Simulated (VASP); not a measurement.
# Si in VASP: notebook, part 2 of 2

VASP 6.6.1.

**3. Electric field gradients, PBE (atom 1 (Si) moved by [0.084853, 0.084853, 0.0] A)**

The input, INCAR:

```
PREC = Accurate ; ENCUT = 520
EDIFF = 1E-8 ; ISMEAR = -1
SIGMA = 0.05 ; LREAL = False
LASPH = True ; NELM = 100
ALGO = Normal ; ISIF = 2
LWAVE = False ; LCHARG = False
GGA = PE ; LEFG = True
NBANDS = 11
```

The input, KPOINTS:

```
regular mesh
0
Gamma
  13 13 13
```

The input, POSCAR:

```
Si
1.0
    0.0000000000      2.7349159646      2.7349159646
    2.7349159646      0.0000000000      2.7349159646
    2.7349159646      2.7349159646      0.0000000000
Si
2
Direct
    0.0000000000      0.0000000000      0.0310258162
    0.2500000000      0.2500000000      0.2500000000
```

Potentials or basis: VASP PAW PBE potentials, release 64 (Si).

The run is started by

```console
$ cat potpaw_PBE.64/Si/POTCAR > POTCAR
$ mpirun -np 1 vasp_std > vasp.out
```

OUTCAR:

```text
PREC = Accurate
   ENCUT = 520
   EDIFF = 1E-8
   ISMEAR = -1
   LREAL = False
   LASPH = True
   NELM = 100
   ISIF = 2
   GGA = PE

 ion  position               nearest neighbor table
   1  0.000  0.000  0.031-   2 2.27   2 2.37   2 2.37   2 2.47
   2  0.250  0.250  0.250-   1 2.27   1 2.37   1 2.37   1 2.47

  LATTYP: Found a face centered cubic cell.
 ALAT       =     5.4698319292

  Lattice vectors:

 A1 = (   0.0000000000,   2.7349159646,   2.7349159646)
 A2 = (   2.7349159646,   0.0000000000,   2.7349159646)
 A3 = (   2.7349159646,   2.7349159646,   0.0000000000)

Analysis of symmetry for initial positions (statically):
=====================================================================
 Subroutine PRICEL returns:
 Original cell was already a primitive cell.

 Routine SETGRP: Setting up the symmetry group for a
 face centered cubic supercell.

 Subroutine GETGRP returns: Found  4 space group operations
 (whereof  2 operations were pure point group operations)
 out of a pool of 48 trial point group operations.

The static configuration has the point symmetry C_1h.
 The point group associated with its full space group is C_2h.

Analysis of symmetry for dynamics (positions and initial velocities):
=====================================================================
 Subroutine PRICEL returns:
 Original cell was already a primitive cell.

 Routine SETGRP: Setting up the symmetry group for a
 face centered cubic supercell.

 Subroutine GETGRP returns: Found  4 space group operations
 (whereof  2 operations were pure point group operations)
 out of a pool of 48 trial point group operations.

The dynamic configuration has the point symmetry C_1h.
 The point group associated with its full space group is C_2h.

 Subroutine INISYM returns: Found  4 space group operations
 (whereof  2 operations are pure point group operations),
 and found     1 'primitive' translations

----------------------------------------------------------------------------------------

                                     Primitive cell

  volume of cell :      40.9131

  direct lattice vectors                    reciprocal lattice vectors
     0.000000000  2.734915965  2.734915965    -0.182820974  0.182820974  0.182820974
     2.734915965  0.000000000  2.734915965     0.182820974 -0.182820974  0.182820974
     2.734915965  2.734915965  0.000000000     0.182820974  0.182820974 -0.182820974

  length of vectors
     3.867755249  3.867755249  3.867755249     0.316655215  0.316655215  0.316655215

  position of ions in fractional coordinates (direct lattice)
     0.000000000  0.000000000  0.031025816
     0.250000000  0.250000000  0.250000000

  ion indices of the primitive-cell ions
   primitive index   ion index
                 1           1
                 2           2

----------------------------------------------------------------------------------------

 KPOINTS: regular mesh

Automatic generation of k-mesh.
 Grid dimensions read from file:
 generate k-points for:   13   13   13

 Generating k-lattice:

[... 73 lines left out ...]
   NUPDOWN=      -1.0000    fix difference up-down
   EMIN   =  10.00;   EMAX   =-10.00  energy-range for DOS
   EFERMI =   0.00;   METHOD = LEGACY
   ISMEAR =    -1;   SIGMA  =   0.05  broadening in eV -4-tet -1-fermi 0-gaus
   EFERMI_NEDOS =   21; number of points for ismear=-14 and -15
   IALGO  =     38    algorithm
   IMIX   =      4    mixing-type and parameters
     AMIX     =   0.40;   BMIX     =  1.00
     AMIX_MAG =   1.60;   BMIX_MAG =  1.00
  volume/ion in A,a.u.               =      20.46       138.05
  Fermi-wavevector in a.u.,A,eV,Ry     =   0.950205  1.795628 12.284569  0.902890
  Thomas-Fermi vector in A             =   2.078560
   LORBIT       =      0    0 simple, 1 ext, 2 COOP (PROOUT), +10 PAW based schemes
   GGA     = PE    functional components
   LHFCALC =     F    Hartree Fock is set to
   AEXX    =    0.0000 exact exchange contribution
   IVDW    =     0    specifies the selected vdW correction
   LEPSILON=     F    determine dielectric tensor
   LRPA    =     F    only Hartree local field effects (RPA)
 non-spin polarized calculation
  energy-cutoff  :      520.00
  volume of cell :       40.91
 maximum number of plane-waves:      1117
 NGX is ok and might be reduce to    30
   NGX = 15   NGY = 15   NGZ = 15

 number of electron       8.0000001 magnetization

 Free energy of the ion-electron system (eV)
  ---------------------------------------------------
  ext. energy  EPLUGINS =         0.00000000
  ---------------------------------------------------
  free energy    TOTEN  =       -10.75635309 eV

  energy without entropy =      -10.75584151  energy(sigma->0) =      -10.75609730

 E-fermi :   6.0711     XC(G=0):  -9.3278

 val. band max:        5.9898636648   @ k =   0.0769   0.0769   0.0769
 cond. band min:       6.1311702422   @ k =   0.0000   0.4615   0.4615
 fundamental gap:      0.1413065774
 Fermi energy:         6.0710960486

 k-point     1 :       0.0000    0.0000    0.0000
  band No.  band energies     occupation
      1      -6.2179      2.00000
      2       5.0501      2.00000
      3       5.6242      1.99974
      4       6.1901      0.16956
      5       7.8204      0.00000
      6       8.1077      0.00000
      7       8.5011      0.00000
      8       8.7187      0.00000
      9      13.3159      0.00000
     10      13.3609      0.00000
     11      13.4385      0.00000
[... 309 lines left out ...]
 k-point    24 :       0.0769    0.0000    0.1538
  band No.  band energies     occupation
      1      -5.9448      2.00000
      2       4.0682      2.00000
      3       4.6746      2.00000
      4       5.0912      2.00000
      5       7.8648      0.00000
      6       8.5968      0.00000
      7       9.2286      0.00000
      8      10.2911      0.00000
      9      12.3115      0.00000
     10      13.4468      0.00000
     11      14.5571      0.00000

 [... further k-points ...]
[... 5 lines left out ...]
  --------------------------------------------------------------------------------------
  -------------------------------------------------------------------------------------
  Total        0.0658810      0.0658810      0.1809596      0.1447405      0.7795831      0.7795831
  in kB        2.5799367      2.5799367      7.0864756      5.6681167     30.5288917     30.5288916
  external PRESSURE =       4.0821163 kB  Pullay stress =       0.0000000 kB

 VOLUME and BASIS-vectors are now :
 -----------------------------------------------------------------------------
  energy-cutoff  :      520.00
  volume of cell :       40.91
      direct lattice vectors                 reciprocal lattice vectors
     0.000000000  2.734915965  2.734915965    -0.182820974  0.182820974  0.182820974
     2.734915965  0.000000000  2.734915965     0.182820974 -0.182820974  0.182820974
     2.734915965  2.734915965  0.000000000     0.182820974  0.182820974 -0.182820974

 POSITION                                       TOTAL-FORCE (eV/Angst)
 -----------------------------------------------------------------------------------
      0.08485      0.08485      0.00000        -1.097481     -1.097481     -0.246480
      1.36746      1.36746      1.36746         1.097481      1.097481      0.246480
 -----------------------------------------------------------------------------------
    total drift:                                0.000000      0.000000      0.000000

  FREE ENERGIE OF THE ION-ELECTRON SYSTEM (eV)
  ---------------------------------------------------
  free  energy   TOTEN  =       -10.7563530914 eV

  energy  without entropy=      -10.7558415095  energy(sigma->0) =      -10.75609730

 Electric field gradients (V/A^2)
---------------------------------------------------------------------
 ion       V_xx      V_yy      V_zz      V_xy      V_xz      V_yz
---------------------------------------------------------------------
   1       0.316     0.316    -0.632    -0.643    -8.049    -8.049
   2       0.316     0.316    -0.632    -0.643    -8.049    -8.049
---------------------------------------------------------------------

 Electric field gradients after diagonalization (V/A^2)
 (convention: |V_zz| > |V_xx| > |V_yy|)
----------------------------------------------------------------------
 ion       V_xx      V_yy      V_zz     asymmetry (V_yy - V_xx)/ V_zz
----------------------------------------------------------------------
   1      10.905     0.958   -11.863       0.838
   2      10.904     0.958   -11.863       0.838
----------------------------------------------------------------------

           NMR quadrupolar parameters

 Cq : quadrupolar parameter    Cq=e*Q*V_zz/h
 eta: asymmetry parameters     (V_yy - V_xx)/ V_zz
 Q  : nuclear electric quadrupole moment in mb (millibarn)
----------------------------------------------------------------------
 ion       Cq(MHz)       eta       Q (mb)
----------------------------------------------------------------------
   1      -0.029       0.838       1.000
   2      -0.029       0.838       1.000
----------------------------------------------------------------------
```

stdout:

```text
POSCAR found type information on POSCAR Si
 POSCAR found :  1 types and       2 ions
 scaLAPACK will be used
 LDA part: xc-table for (Slater+PW92), standard interpolation
 POSCAR, INCAR and KPOINTS ok, starting setup
 FFT: planning ... GRIDC
 FFT: planning ... GRID_SOFT
 FFT: planning ... GRID
 WAVECAR not read
 entering main loop
ion   1

ion   2
```

Wall time 3.4 min (1 thread of AMD EPYC 9R14 (Zen 4), shared host); peak memory 0.29 GiB.

What came out:

```
Free energy                             : -10.7564 eV
Pressure                                : 0.4 GPa
Largest force                           : 1.572 eV/Å
Band gap on the k mesh                  : zero (bands 4 and 5 overlap by 0.06 eV)
Largest electric field gradient by atom : Si -11.9 V/Å²
```

Forces in eV/Å, atoms in the order of the input:
```
Si  -1.097 -1.097 -0.246
Si   1.097  1.097  0.246
```

Electric field gradients, principal values (V/Å²):
| atom | least | middle | greatest (by size) |
| --- | --- | --- | --- |
| 1 Si | 0.958 | 10.905 | -11.863 |
| 2 Si | 0.958 | 10.904 | -11.863 |

Caveat: the cell differs from its parent crystal (atom 1 (Si) moved by [0.084853, 0.084853, 0.0] A); semilocal functionals underestimate gaps, and a narrow one can read as zero; without QUAD_EFG the Cq values of the log hold for a quadrupole moment of 1 mb, not for the nuclei; forces of over 1 eV/Å act on the atoms, so gaps and moduli don't describe the material at rest.

The gap in the log of VASP goes by the Fermi energy; the results here count the filled bands.